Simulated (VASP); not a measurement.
# Ga3AsP2 (Imm2) in VASP: settings compared

Aim: see how the results for Ga3AsP2 move with the level of theory and the settings. Levels: PBE, r2SCAN. Tasks: single point.

Everything below comes from runs of VASP 6.6.1. Logs are shortened: lines on timing, memory, paths and dates and some standing lists are left out, and cuts for length are marked.

### Step 1. The cell of the first run

Symmetry: Imm2, No. 44, orthorhombic system. Conventional cell: a = 3.904 Å, b = 11.712 Å, c = 5.522 Å, α = 90.00°, β = 90.00°, γ = 90.00°. P (site symmetry m) has 4 Ga at 2.36 to 2.37 Å within 3.1 Å. Within 3.1 Å of Ga (site symmetry m) lie 3 P at 2.36 to 2.37 Å and 1 As at 2.45 Å. Ga (site symmetry mm2) has 2 P at 2.36 Å and 2 As at 2.43 Å within 3.1 Å. Within 3.2 Å of As (site symmetry mm2) lie 4 Ga at 2.43 to 2.45 Å.

### Step 2. Single point, PBE

INCAR

```
PREC = Accurate
ENCUT = 520
EDIFF = 1E-6
ISMEAR = -1
SIGMA = 0.02
LREAL = False
LASPH = True
NELM = 80
ALGO = Normal
ISIF = 2
LWAVE = False
LCHARG = False
GGA = PE
NBANDS = 36
```

KPOINTS

```
Automatic mesh
0
Gamma
  8 8 8
```

POSCAR

```
Ga3AsP2
1.0
   -1.9520172774      5.8562302377      2.7607697344
    1.9520172774     -5.8562302377      2.7607697344
    1.9520172774      5.8562302377     -2.7607697344
P Ga As
2 3 1
Direct
    0.3329121561      0.0003232281      0.3325889280
    0.6677343002      0.0003232281      0.6674110720
    0.5733769434      0.7443968036      0.8289801398
    0.9154166638      0.7443968036      0.1710198602
    0.2613419861      0.7613419861      0.5000000000
   -0.0007820496     -0.0007820496      0.0000000000
```

Potentials or basis: VASP PAW PBE potentials, release 64 (P, Ga_d, As).

On the command line:

```sh
> cat potpaw_PBE.64/P/POTCAR potpaw_PBE.64/Ga_d/POTCAR potpaw_PBE.64/As/POTCAR > POTCAR
> mpirun -np 1 vasp_std > vasp.out
```

OUTCAR:

```text
PREC = Accurate
   ENCUT = 520
   EDIFF = 1E-6
   ISMEAR = -1
   LREAL = False
   LASPH = True
   NELM = 80
   ISIF = 2
   GGA = PE

 ion  position               nearest neighbor table
   1  0.333  0.000  0.333-   4 2.36   5 2.36   3 2.37   3 2.37
   2  0.668  0.000  0.667-   3 2.36   5 2.36   4 2.37   4 2.37
   3  0.573  0.744  0.829-   2 2.36   1 2.37   1 2.37   6 2.45
   4  0.915  0.744  0.171-   1 2.36   2 2.37   2 2.37   6 2.45
   5  0.261  0.761  0.500-   1 2.36   2 2.36   6 2.43   6 2.43
   6  0.999  0.999  0.000-   5 2.43   5 2.43   3 2.45   4 2.45

  LATTYP: Found a body centered orthorhombic cell.
 ALAT       =     3.9040345548
 B/A-ratio  =     1.4143162391
 C/A-ratio  =     3.0000913955

  Lattice vectors:

 A1 = (  -1.9520172774,   5.8562302377,  -2.7607697344)
 A2 = (   1.9520172774,   5.8562302377,   2.7607697344)
 A3 = (   1.9520172774,  -5.8562302377,  -2.7607697344)

Analysis of symmetry for initial positions (statically):
=====================================================================
 Subroutine PRICEL returns:
 Original cell was already a primitive cell.

 Routine SETGRP: Setting up the symmetry group for a
 body centered orthorhombic supercell.

 Subroutine GETGRP returns: Found  4 space group operations
 (whereof  4 operations were pure point group operations)
 out of a pool of  8 trial point group operations.

The static configuration has the point symmetry C_2v.

Analysis of symmetry for dynamics (positions and initial velocities):
=====================================================================
 Subroutine PRICEL returns:
 Original cell was already a primitive cell.

 Routine SETGRP: Setting up the symmetry group for a
 body centered orthorhombic supercell.

 Subroutine GETGRP returns: Found  4 space group operations
 (whereof  4 operations were pure point group operations)
 out of a pool of  8 trial point group operations.

The dynamic configuration has the point symmetry C_2v.

 Subroutine INISYM returns: Found  4 space group operations
 (whereof  4 operations are pure point group operations),
 and found     1 'primitive' translations

----------------------------------------------------------------------------------------

                                     Primitive cell

  volume of cell :     126.2385

  direct lattice vectors                    reciprocal lattice vectors
    -1.952017277  5.856230238  2.760769734     0.000000000  0.085379157  0.181108911
     1.952017277 -5.856230238  2.760769734     0.256145274  0.000000000  0.181108911
[... 96 lines left out ...]
   NSW    =      0    number of steps for IOM
   IBRION =     -1    ionic relax: 0-MD 1-quasi-New 2-CG
   NFREE  =      0    steps in history (QN), initial steepest desc. (CG)
   ISIF   =      2    stress and relaxation
   ISYM   =      2    0-nonsym 1-usesym 2-fastsym
   POTIM  = 0.5000    time-step for ionic-motion
   TEBEG  =    0.0;   TEEND  =   0.0 temperature during run
   PSTRESS=    0.0 pullay stress
   NELECT =      54.0000    total number of electrons
   NUPDOWN=      -1.0000    fix difference up-down
   EMIN   =  10.00;   EMAX   =-10.00  energy-range for DOS
   EFERMI =   0.00;   METHOD = LEGACY
   ISMEAR =    -1;   SIGMA  =   0.02  broadening in eV -4-tet -1-fermi 0-gaus
   EFERMI_NEDOS =   21; number of points for ismear=-14 and -15
   IALGO  =     38    algorithm
   IMIX   =      4    mixing-type and parameters
     AMIX     =   0.40;   BMIX     =  1.00
     AMIX_MAG =   1.60;   BMIX_MAG =  1.00
  volume/ion in A,a.u.               =      21.04       141.98
  Fermi-wavevector in a.u.,A,eV,Ry     =   1.233508  2.330993 20.701847  1.521543
  Thomas-Fermi vector in A             =   2.368236
   LORBIT       =      0    0 simple, 1 ext, 2 COOP (PROOUT), +10 PAW based schemes
   GGA     = PE    functional components
   LHFCALC =     F    Hartree Fock is set to
   AEXX    =    0.0000 exact exchange contribution
   IVDW    =     0    specifies the selected vdW correction
   LEPSILON=     F    determine dielectric tensor
   LRPA    =     F    only Hartree local field effects (RPA)
 non-spin polarized calculation
  energy-cutoff  :      520.00
  volume of cell :      126.24
 maximum number of plane-waves:      3434
   NGX = 25   NGY = 25   NGZ = 25

 number of electron      53.9999998 magnetization

 Free energy of the ion-electron system (eV)
  ---------------------------------------------------
  ext. energy  EPLUGINS =         0.00000000
  ---------------------------------------------------
  free energy    TOTEN  =       -26.46259987 eV

  energy without entropy =      -26.46259987  energy(sigma->0) =      -26.46259987

 E-fermi :   4.7936     XC(G=0):  -9.7449

 val. band max:        4.4278174811   @ k =   0.0000   0.0000   0.0000
 cond. band min:       5.7421270484   @ k =   0.0000   0.0000   0.0000
 fundamental gap:      1.3143095673
 Fermi energy:         4.7935653320

 k-point     1 :       0.0000    0.0000    0.0000
  band No.  band energies     occupation
      1     -10.3554      2.00000
      2     -10.3496      2.00000
      3     -10.2647      2.00000
      4     -10.2645      2.00000
      5     -10.2586      2.00000
      6     -10.2248      2.00000
[... 925 lines left out ...]
     35       9.8749      0.00000
     36      10.1116      0.00000

 [... further k-points ...]

------------------------ aborting loop because EDIFF is reached ----------------------------------------

  FORCE on cell =-STRESS in cart. coord.  units (eV):
  Direction    XX          YY          ZZ          XY          YZ          ZX
  --------------------------------------------------------------------------------------
  -------------------------------------------------------------------------------------
  Total        2.0813486      2.0779481      2.0838527      0.0000000      0.0000000      0.0000000
  in kB       26.4157793     26.3726221     26.4475612      0.0000000      0.0000000      0.0000000
  external PRESSURE =      26.4119875 kB  Pullay stress =       0.0000000 kB

 VOLUME and BASIS-vectors are now :
 -----------------------------------------------------------------------------
  energy-cutoff  :      520.00
  volume of cell :      126.24
      direct lattice vectors                 reciprocal lattice vectors
    -1.952017277  5.856230238  2.760769734     0.000000000  0.085379157  0.181108911
     1.952017277 -5.856230238  2.760769734     0.256145274  0.000000000  0.181108911
     1.952017277  5.856230238 -2.760769734     0.256145274  0.085379157  0.000000000

 POSITION                                       TOTAL-FORCE (eV/Angst)
 -----------------------------------------------------------------------------------
      0.00000      3.89543      0.00178        -0.000000     -0.000663      0.004436
     -0.00000      7.81703      0.00178        -0.000000      0.000663      0.004436
      1.95202      3.85317      1.34945         0.000000     -0.046444     -0.033990
     -0.00000      2.00306      4.11022        -0.000000      0.046444     -0.033990
      1.95202      0.00000      1.44301        -0.000000     -0.000000      0.073227
      0.00000      0.00000      5.51722        -0.000000     -0.000000     -0.014118
 -----------------------------------------------------------------------------------
    total drift:                                0.000001     -0.000001      0.000817

  FREE ENERGIE OF THE ION-ELECTRON SYSTEM (eV)
  ---------------------------------------------------
  free  energy   TOTEN  =       -26.4625998709 eV

  energy  without entropy=      -26.4625998708  energy(sigma->0) =      -26.46259987
```

It took 9.4 min on 1 thread of AMD EPYC 7R13 (Zen 3), shared host; peak memory 0.57 GiB.

Results:

```yaml
Free_energy: -26.4626 eV
Pressure: 2.6 GPa
Largest_force: 0.073 eV/Å
Band_gap_on_the_k_mesh: 1.31 eV
```

Forces on the atoms (eV/Å):
```
P    0.000 -0.001  0.004
P    0.000  0.001  0.004
Ga   0.000 -0.046 -0.034
Ga   0.000  0.046 -0.034
Ga   0.000  0.000  0.073
As   0.000  0.000 -0.014
```

Levels at points of the mesh, in eV from the valence-band top:
```
           k point  band 24  band 25  band 26  band 27  band 28  band 29  band 30  band 31
(0.00, 0.00, 0.00)    -1.84    -0.06    -0.05     0.00     1.31     2.18     2.55     3.78
(0.50, 0.00, 0.00)    -1.77    -1.61    -1.16    -0.98     1.38     2.53     2.76     3.96
(0.00, 0.50, 0.00)    -2.58    -2.44    -1.17    -1.16     1.38     3.74     3.79     4.35
(0.50, 0.50, 0.00)    -2.72    -2.70    -2.18    -1.96     1.53     1.72     3.51     3.52
(0.50, 0.50, 0.50)    -2.15    -2.09    -0.77    -0.31     1.53     1.69     2.86     3.08
```

A k mesh can miss the band edges.

(Part 1 of 3 ends here.)
